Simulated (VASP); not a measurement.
Input of a VASP 6.6.1 run:

The input INCAR:

```
PREC     = Accurate       # precision mode
ENCUT    = 520            # plane-wave cutoff, eV
EDIFF    = 1E-7           # SCF threshold, eV
ISMEAR   = 0              # smearing method
SIGMA    = 0.01           # smearing width, eV
LREAL    = False          # projectors in reciprocal space
LASPH    = True           # aspherical terms in the spheres
NELM     = 60             # most SCF steps
ALGO     = Normal         # electronic algorithm
ISIF     = 2              # what is computed and relaxed
LWAVE    = False          # write WAVECAR
LCHARG   = False          # write CHGCAR
NBANDS   = 36             # bands
```

File KPOINTS:

```
Automatic mesh
0
Gamma
  18 18 2
```

Contents of POSCAR:

```
C
1.0
    2.4448076730      0.0000000000      0.0000000000
   -1.2224038365      2.1172655521      0.0000000000
    0.0000000000      0.0000000000     20.7271006476
C
12
Direct
    0.0000000000      0.0000000000      0.9196872138
    0.3333333333      0.6666666667      0.9196611085
    0.0000000000      0.0000000000      0.7470055582
    0.3333333333      0.6666666667      0.7469794529
    0.6666666667      0.3333333333      0.2530205471
    0.0000000000      0.0000000000      0.2529944418
    0.6666666667      0.3333333333      0.0803388915
    0.0000000000      0.0000000000      0.0803127862
    0.3333333333      0.6666666667      0.5863538805
    0.6666666667      0.3333333333      0.5863277751
    0.3333333333      0.6666666667      0.4136722249
    0.6666666667      0.3333333333      0.4136461195
```

Potentials or basis: VASP PAW LDA potentials, release 64 (C).

Run with:

```console
$ cat potpaw_LDA.64/C/POTCAR > POTCAR
$ mpirun -np 1 vasp_std > vasp.out
```

(1) Estimate the pressure.

Results:

(1) 0.8 GPa.

The LDA single point behind this (12 atoms in its input) took 5.1 min on one MPI rank of Intel Xeon Platinum 8259CL (Skylake/Cascade Lake). The host was shared with other jobs.
